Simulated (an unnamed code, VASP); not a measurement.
## One calculation of Ni, two programs

```
Ni
1.0
     2.45011    0.00000    0.00000
    -1.22505    2.12185    0.00000
     0.00000    0.00000    8.03295
Ni
4
Direct
  0.00000 0.00000 0.00000
  0.00000 0.00000 0.50000
  0.33333 0.66667 0.25000
  0.66667 0.33333 0.75000
```

Alike in both runs: task single point; functional LDA; k mesh 17 × 17 × 5; occupations fermi-dirac, width 0.05 eV; collinear spin.

```csv
,VASP,unnamed code
version,VASP 6.6.1,unnamed code
potentials or method,"VASP PAW LDA potentials, release 64 (Ni)","plane waves (420 eV) with PAW, scalar-relativistic"
plane-wave cutoff (eV),520,420
valence electrons in the cell,40,72
```

```tsv
	VASP	unnamed code	unnamed code less VASP
pressure (GPa)	-8.9	-8.8	+0.06
traceless stress, the component that is largest in VASP (GPa)	-0.22	-0.27	-0.052
net moment per atom (μB)	0.59	0.61	+0.025
size of the moment on the site where the two differ most (μB)	0.58	0.63	+0.051
```

The unnamed code warns that its potentials were made for another functional, while VASP's fit it. LDA's correlation is that of Perdew and Zunger in VASP and of Perdew and Wang (1992) in the unnamed code. Site moments also hang on the region over which each program counts them. VASP's potentials hold 40 valence electrons a cell and the unnamed code's 72, so a difference there can come from the potentials and not from the codes.

How long it took:

|  | VASP | unnamed code |
| --- | --- | --- |
| wall time | not given | 18 s |
| run on | 1 core | 2 threads |
| processor | AMD EPYC (Zen 3) | Arm Neoverse V2 |
| launch command | `mpirun -np 1 vasp_std > vasp.out` | not recorded |

Each run was timed once on a host shared with other jobs, which can slow it. A time includes anything else that the run computed. The unnamed code was a development build.
